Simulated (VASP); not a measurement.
# Li2S (Fm-3m) in VASP: further runs

Runs on Li2S. Level: PBEsol. Tasks: elastic constants.

All numbers are computed with VASP 6.6.1; they aren't measurements. Logs are shortened: lines on timing, memory, paths and dates and some standing lists are left out, and cuts for length are marked.

## (1) The cell of the first run

It takes space group Fm-3m (No. 225, cubic). The conventional cell has a = 5.504 Å, b = 5.504 Å, c = 5.504 Å, α = 90.00°, β = 90.00°, γ = 90.00°. Within 3.1 Å of Li (site symmetry -43m) lie 4 S at 2.38 Å and 6 Li at 2.75 Å. Within 3.1 Å of S (site symmetry m-3m) lie 8 Li at 2.38 Å.

## (2) Elastic constants, PBEsol

Contents of INCAR:

```
PREC = Accurate ; ENCUT = 750
EDIFF = 1E-8 ; ISMEAR = 0
SIGMA = 0.01 ; LREAL = False
LASPH = True ; NELM = 120
ALGO = Normal ; ISIF = 3
LWAVE = False ; LCHARG = False
GGA = PS ; NBANDS = 13
IBRION = 6 ; NFREE = 2
POTIM = 0.015 ; NSW = 1
GGA_COMPAT = False
```

Contents of KPOINTS:

```
Automatic mesh
0
Gamma
  8 8 8
```

Contents of POSCAR:

```
Li2S
1.0
    0.0000000000      2.7518746869      2.7518746869
    2.7518746869      0.0000000000      2.7518746869
    2.7518746869      2.7518746869      0.0000000000
Li S
2 1
Direct
    0.2500000000      0.2500000000      0.2500000000
    0.7500000000      0.7500000000      0.7500000000
    0.0000000000      0.0000000000      0.0000000000
```

Potentials or basis: VASP PAW PBE potentials, release 64 (Li_sv, S).

Run with:

```sh
$ cat potpaw_PBE.64/Li_sv/POTCAR potpaw_PBE.64/S/POTCAR > POTCAR
$ mpirun -np 1 vasp_std > vasp.out
```

OUTCAR:

```text
PREC = Accurate
   ENCUT = 750
   EDIFF = 1E-8
   ISMEAR = 0
   LREAL = False
   LASPH = True
   NELM = 120
   ISIF = 3
   GGA = PS
   IBRION = 6
   NFREE = 2
   POTIM = 0.015
   NSW = 1

 ion  position               nearest neighbor table
   1  0.250  0.250  0.250-   3 2.38   3 2.38   3 2.38   3 2.38
   2  0.750  0.750  0.750-   3 2.38   3 2.38   3 2.38   3 2.38
   3  0.000  0.000  0.000-   2 2.38   2 2.38   2 2.38   1 2.38   2 2.38   1 2.38   1 2.38   1 2.38

  LATTYP: Found a face centered cubic cell.
 ALAT       =     5.5037493738

  Lattice vectors:

 A1 = (   0.0000000000,   2.7518746869,   2.7518746869)
 A2 = (   2.7518746869,   0.0000000000,   2.7518746869)
 A3 = (   2.7518746869,   2.7518746869,   0.0000000000)

Analysis of symmetry for initial positions (statically):
=====================================================================
 Subroutine PRICEL returns:
 Original cell was already a primitive cell.

 Routine SETGRP: Setting up the symmetry group for a
 face centered cubic supercell.

 Subroutine GETGRP returns: Found 48 space group operations
 (whereof 48 operations were pure point group operations)
 out of a pool of 48 trial point group operations.

The static configuration has the point symmetry O_h .

Analysis of symmetry for dynamics (positions and initial velocities):
=====================================================================
 Subroutine PRICEL returns:
 Original cell was already a primitive cell.

 Routine SETGRP: Setting up the symmetry group for a
 face centered cubic supercell.

 Subroutine GETGRP returns: Found 48 space group operations
 (whereof 48 operations were pure point group operations)
 out of a pool of 48 trial point group operations.

The dynamic configuration has the point symmetry O_h .

 Subroutine INISYM returns: Found 48 space group operations
 (whereof 48 operations are pure point group operations),
 and found     1 'primitive' translations

----------------------------------------------------------------------------------------

                                     Primitive cell

  volume of cell :      41.6789

  direct lattice vectors                    reciprocal lattice vectors
     0.000000000  2.751874687  2.751874687    -0.181694320  0.181694320  0.181694320
     2.751874687  0.000000000  2.751874687     0.181694320 -0.181694320  0.181694320
     2.751874687  2.751874687  0.000000000     0.181694320  0.181694320 -0.181694320

  length of vectors
     3.891738504  3.891738504  3.891738504     0.314703794  0.314703794  0.314703794

  position of ions in fractional coordinates (direct lattice)
     0.250000000  0.250000000  0.250000000
     0.750000000  0.750000000  0.750000000
     0.000000000  0.000000000  0.000000000

  ion indices of the primitive-cell ions
   primitive index   ion index
                 1           1
                 2           2
                 3           3

----------------------------------------------------------------------------------------

 KPOINTS: Automatic mesh

Automatic generation of k-mesh.
 Grid dimensions read from file:
 generate k-points for:    8    8    8

 Generating k-lattice:

  Cartesian coordinates                     Fractional coordinates (reciprocal lattice)
    -0.022711790  0.022711790  0.022711790     0.125000000  0.000000000  0.000000000
     0.022711790 -0.022711790  0.022711790     0.000000000  0.125000000  0.000000000
     0.022711790  0.022711790 -0.022711790     0.000000000  0.000000000  0.125000000

  Length of vectors
     0.039337974  0.039337974  0.039337974

  Shift w.r.t. Gamma in fractional coordinates (k-lattice)
     0.000000000  0.000000000  0.000000000

 Subroutine IBZKPT returns following result:
 ===========================================

 Found     29 irreducible k-points:

 Following reciprocal coordinates:
            Coordinates               Weight
  0.000000  0.000000  0.000000      1.000000
  0.125000  0.000000  0.000000      8.000000
[... 65 lines left out ...]
   LORBIT       =      0    0 simple, 1 ext, 2 COOP (PROOUT), +10 PAW based schemes
   GGA     = PS    functional components
   LHFCALC =     F    Hartree Fock is set to
   AEXX    =    0.0000 exact exchange contribution
   IVDW    =     0    specifies the selected vdW correction
   LEPSILON=     F    determine dielectric tensor
   LRPA    =     F    only Hartree local field effects (RPA)
 finite differences with symmetry
 non-spin polarized calculation
 Gauss-broadening in eV      SIGMA  =   0.01
  energy-cutoff  :      750.00
  volume of cell :       41.68
 maximum number of plane-waves:      1964
   NGX = 17   NGY = 17   NGZ = 17

--------------------------------------- Ionic step        1  -------------------------------------------

 number of electron      12.0000002 magnetization

 Free energy of the ion-electron system (eV)
  ---------------------------------------------------
  ext. energy  EPLUGINS =         0.00000000
  ---------------------------------------------------
  free energy    TOTEN  =       -12.33310027 eV

  energy without entropy =      -12.33310027  energy(sigma->0) =      -12.33310027

------------------------ aborting loop because EDIFF is reached ----------------------------------------

  FORCE on cell =-STRESS in cart. coord.  units (eV):
  Direction    XX          YY          ZZ          XY          YZ          ZX
  --------------------------------------------------------------------------------------
  -------------------------------------------------------------------------------------
  Total        1.0452159      1.0452159      1.0452159      0.0000000      0.0000000     -0.0000000
  in kB       40.1791395     40.1791395     40.1791395      0.0000000      0.0000000     -0.0000000
  external PRESSURE =      40.1791395 kB  Pullay stress =       0.0000000 kB
[... 92 lines left out ...]
  FREE ENERGIE OF THE ION-ELECTRON SYSTEM (eV)
  ---------------------------------------------------
  free  energy   TOTEN  =       -12.3143172669 eV

  energy  without entropy=      -12.3143172669  energy(sigma->0) =      -12.31431727

[... ionic steps 4 to 14 ...]

--------------------------------------- Ionic step       15  -------------------------------------------

 number of electron      12.0000001 magnetization

------------------------ aborting loop because EDIFF is reached ----------------------------------------
[... 69 lines left out ...]
--------------------------------------- Ionic step       17  -------------------------------------------

 number of electron      12.0000002 magnetization

 Free energy of the ion-electron system (eV)
  ---------------------------------------------------
  ext. energy  EPLUGINS =         0.00000000
  ---------------------------------------------------
  free energy    TOTEN  =       -12.33249574 eV

  energy without entropy =      -12.33249574  energy(sigma->0) =      -12.33249574

 E-fermi :   2.1588     XC(G=0):  -9.0407

 val. band max:        2.0920284521   @ k =   0.0000   0.0000   0.0000
 cond. band min:       5.2225583135   @ k =   0.5000   0.5000   0.0000
 fundamental gap:      3.1305298613
 Fermi energy:         2.1588476353

 k-point     1 :       0.0000    0.0000    0.0000
  band No.  band energies     occupation
      1     -41.2344      2.00000
      2     -41.1660      2.00000
      3      -9.2241      2.00000
      4       2.0913      2.00000
      5       2.0913      2.00000
      6       2.0920      2.00000
      7       6.7393      0.00000
      8       8.2664      0.00000
      9       8.2667      0.00000
     10       8.2667      0.00000
     11      13.4936      0.00000
     12      13.4954      0.00000
     13      14.8759      0.00000
[... 354 lines left out ...]
  band No.  band energies     occupation
      1     -41.1984      2.00000
      2     -41.1983      2.00000
      3      -8.6160      2.00000
      4      -0.8674      2.00000
      5       0.6658      2.00000
      6       1.0235      2.00000
      7       7.9314      0.00000
      8       8.9616      0.00000
      9      10.7516      0.00000
     10      11.4453      0.00000
     11      12.8258      0.00000
     12      14.2748      0.00000
     13      16.0569      0.00000

 [... further k-points ...]

------------------------ aborting loop because EDIFF is reached ----------------------------------------

  FORCE on cell =-STRESS in cart. coord.  units (eV):
  Direction    XX          YY          ZZ          XY          YZ          ZX
  --------------------------------------------------------------------------------------
  -------------------------------------------------------------------------------------
  Total        1.0455402      1.0474274      1.0474274     -0.0000000      0.0000000      0.0000000
  in kB       40.1916067     40.2641536     40.2641536     -0.0000000      0.0000000      0.0000000
  external PRESSURE =      40.2399713 kB  Pullay stress =       0.0000000 kB
[... 18 lines left out ...]
  FREE ENERGIE OF THE ION-ELECTRON SYSTEM (eV)
  ---------------------------------------------------
  free  energy   TOTEN  =       -12.3324957385 eV

  energy  without entropy=      -12.3324957385  energy(sigma->0) =      -12.33249574

 INTERNAL STRAIN TENSORS FROM STRAINED CELLS
 ============================================

 INTERNAL STRAIN TENSOR FOR ION    1 for displacements in x,y,z  (eV/Angst):
          X           Y           Z          XY          YZ          ZX
  --------------------------------------------------------------------------------
  x     0.00000    -0.00000    -0.00000    -0.00000    -2.38502    -0.00000
  y     0.00000    -0.00000    -0.00000     0.00000     0.00000    -2.38510
  z     0.00000    -0.00000     0.00000    -2.38497    -0.00000    -0.00000

 INTERNAL STRAIN TENSORS FROM DISPLACED ATOMS
 ============================================

 INTERNAL STRAIN TENSOR FOR ION    1 for displacements in x,y,z  (eV/Angst):
          X           Y           Z          XY          YZ          ZX
  --------------------------------------------------------------------------------
  x     0.00000     0.00000     0.00000     0.00000    -2.38462     0.00000
  y     0.00000     0.00000     0.00000     0.00000     0.00000    -2.38462
  z     0.00000     0.00000     0.00000    -2.38462     0.00000     0.00000

 INTERNAL STRAIN TENSOR FOR ION    3 for displacements in x,y,z  (eV/Angst):
          X           Y           Z          XY          YZ          ZX
  --------------------------------------------------------------------------------
  x     0.00000     0.00000     0.00000     0.00000     0.00000     0.00000
  y     0.00000     0.00000     0.00000     0.00000     0.00000     0.00000
  z     0.00000     0.00000     0.00000     0.00000     0.00000     0.00000

 Eigenvectors and eigenvalues of the dynamical matrix
 ----------------------------------------------------

   1 f  =   12.754226 THz    80.137168 2PiTHz  425.435198 cm-1    52.747218 meV
             X         Y         Z           dx          dy          dz
      1.375937  1.375937  1.375937     0.069759    0.014406   -0.703510
      4.127812  4.127812  4.127812    -0.069759   -0.014406    0.703510
      0.000000  0.000000  0.000000     0.000000   -0.000000    0.000000
[... 43 lines left out ...]
   9 f/i=    0.000800 THz     0.005028 2PiTHz    0.026695 cm-1     0.003310 meV
             X         Y         Z           dx          dy          dz
      1.375937  1.375937  1.375937     0.012172    0.040950    0.387621
      4.127812  4.127812  4.127812     0.012172    0.040950    0.387621
      0.000000  0.000000  0.000000     0.026037    0.087595    0.829155

--------------------------------------------------------------------------------------------------------

 ELASTIC MODULI CONTR FROM IONIC RELAXATION (kBar)
 Direction    XX          YY          ZZ          XY          YZ          ZX
 --------------------------------------------------------------------------------
 XX          -0.0000     -0.0000      0.0000     -0.0000      0.0000      0.0000
 YY          -0.0000     -0.0000     -0.0000      0.0000      0.0000      0.0000
 ZZ           0.0000     -0.0000     -0.0000      0.0000     -0.0000      0.0000
 XY          -0.0000      0.0000      0.0000    -93.6997      0.0000     -0.0000
 YZ           0.0000      0.0000     -0.0000      0.0000    -93.6997     -0.0000
 ZX           0.0000      0.0000      0.0000     -0.0000     -0.0000    -93.6997
 --------------------------------------------------------------------------------

 TOTAL ELASTIC MODULI (kBar)
 Direction    XX          YY          ZZ          XY          YZ          ZX
 --------------------------------------------------------------------------------
 XX        1004.8040    308.7264    308.7264     -0.0000      0.0000     -0.0000
 YY         308.7264   1004.8040    308.7264     -0.0000      0.0000     -0.0000
 ZZ         308.7264    308.7264   1004.8040      0.0000     -0.0000     -0.0000
 XY          -0.0000     -0.0000      0.0000    406.9266      0.0000     -0.0000
 YZ           0.0000      0.0000     -0.0000      0.0000    406.9266     -0.0000
 ZX          -0.0000     -0.0000     -0.0000     -0.0000     -0.0000    406.9266
 --------------------------------------------------------------------------------
```

Wall time 12 min (1 thread of Intel Xeon Platinum 8259CL at 2.50GHz (Skylake/Cascade Lake), shared host); peak memory 0.36 GiB.

Results:

| Item | Value |
| --- | --- |
| Elastic constants C11, C12, C44 | 104, 35, 41 GPa |
| Voigt bulk modulus | 58 GPa |
| Highest phonon frequency at Γ, LO-TO splitting left out | 425 cm⁻¹ |

Phonon frequencies in cm⁻¹ (negative: imaginary):
| q point | frequencies |
| --- | --- |
| (0.000, 0.000, 0.000) | 0 0 0 387 387 387 425 425 425 |

Elastic tensor in Voigt notation (GPa, in the Cartesian axes of the cell as first typed):
```
104  35  35   0   0   0
 35 104  35   0   0   0
 35  35 104   0   0   0
  0   0   0  41   0   0
  0   0   0   0  41   0
  0   0   0   0   0  41
```

Clamped-ion elastic tensor (GPa):
```
104  35  35   0   0   0
 35 104  35   0   0   0
 35  35 104   0   0   0
  0   0   0  50   0   0
  0   0   0   0  50   0
  0   0   0   0   0  50
```

Note on the elastic constants: the cell is under a pressure of 4.0 GPa, the mean of the first three numbers on OUTCAR's first "in kB" line. With IBRION = 6, VASP's tables follow a convention in which the nine constants of the upper-left block (C11, C12, …, C33) lack the cell's pressure, while stability, moduli and sound speeds follow from the slopes of stress against strain, which include it. So 4.0 GPa was added to those nine, and the others, such as C44, are unchanged. That makes C11 104 GPa in place of 100, and the Voigt bulk modulus 58 GPa in place of 54. The table in the OUTCAR excerpt is as VASP printed it.

Caveat: the cell is under stress, which shifts elastic constants; the PAW data sets were made with another functional, which shifts forces and pressure a little.

## (3) Elastic constants, PBEsol

This run uses another cell than the first one, of 14.41 Å³/atom.

Contents of INCAR:

```
SYSTEM = Li2S
PREC = Accurate
ENCUT = 750
EDIFF = 1E-8
ISMEAR = 0
SIGMA = 0.01
LREAL = .FALSE.
LASPH = .TRUE.
NELM = 120
ALGO = Normal
ISIF = 3
LWAVE = .FALSE.
LCHARG = .FALSE.
GGA = PS
IBRION = 6
NFREE = 2
POTIM = 0.015
NSW = 1
GGA_COMPAT = .FALSE.
```

Contents of KPOINTS:

```
Automatic mesh
0
G
  8 8 8
  0 0 0
```

Contents of POSCAR:

```
Li2S
1.0
    0.0000000000      2.7857595057      2.7857595057
    2.7857595057      0.0000000000      2.7857595057
    2.7857595057      2.7857595057      0.0000000000
Li S
2 1
Direct
    0.2500000000      0.2500000000      0.2500000000
    0.7500000000      0.7500000000      0.7500000000
    0.0000000000      0.0000000000      0.0000000000
```

Potentials or basis: VASP PAW PBE potentials, release 64 (Li_sv, S).

Run with:

```sh
$ cat potpaw_PBE.64/Li_sv/POTCAR potpaw_PBE.64/S/POTCAR > POTCAR
$ mpirun -np 1 vasp_std > vasp.out
```

Wall time 9.4 min (1 thread of Intel Xeon Platinum 8259CL at 2.50GHz (Skylake/Cascade Lake), shared host); peak memory 0.34 GiB.

The run converged. Its results:

| Property | Result |
| --- | --- |
| Elastic constants C11, C12, C44 | 96, 28, 38 GPa |
| Voigt bulk modulus | 51 GPa |
| Highest phonon frequency at Γ, LO-TO splitting left out | 406 cm⁻¹ |

Phonon frequencies in cm⁻¹ (negative: imaginary):
```csv
q point,frequencies
"(0.000, 0.000, 0.000)",0 0 0 364 364 364 406 406 406
```

Elastic tensor in Voigt notation (GPa, in the Cartesian axes of the cell as first typed):
```
96 28 28  0  0  0
28 96 28  0  0  0
28 28 96  0  0  0
 0  0  0 38  0  0
 0  0  0  0 38  0
 0  0  0  0  0 38
```

Clamped-ion elastic tensor (GPa):
```
96 28 28  0  0  0
28 96 28  0  0  0
28 28 96  0  0  0
 0  0  0 44  0  0
 0  0  0  0 44  0
 0  0  0  0  0 44
```

Note on the elastic constants: here the cell is under a pressure of 2.0 GPa, so 2.0 GPa was added to the nine constants of the upper-left block (C11, C12, …, C33). That makes C11 96 GPa in place of 94, and the Voigt bulk modulus 51 GPa in place of 49.

Caveat: the cell is under stress, which shifts elastic constants; the PAW data sets were made with another functional, which shifts forces and pressure a little.

[end of part 1 of 2]
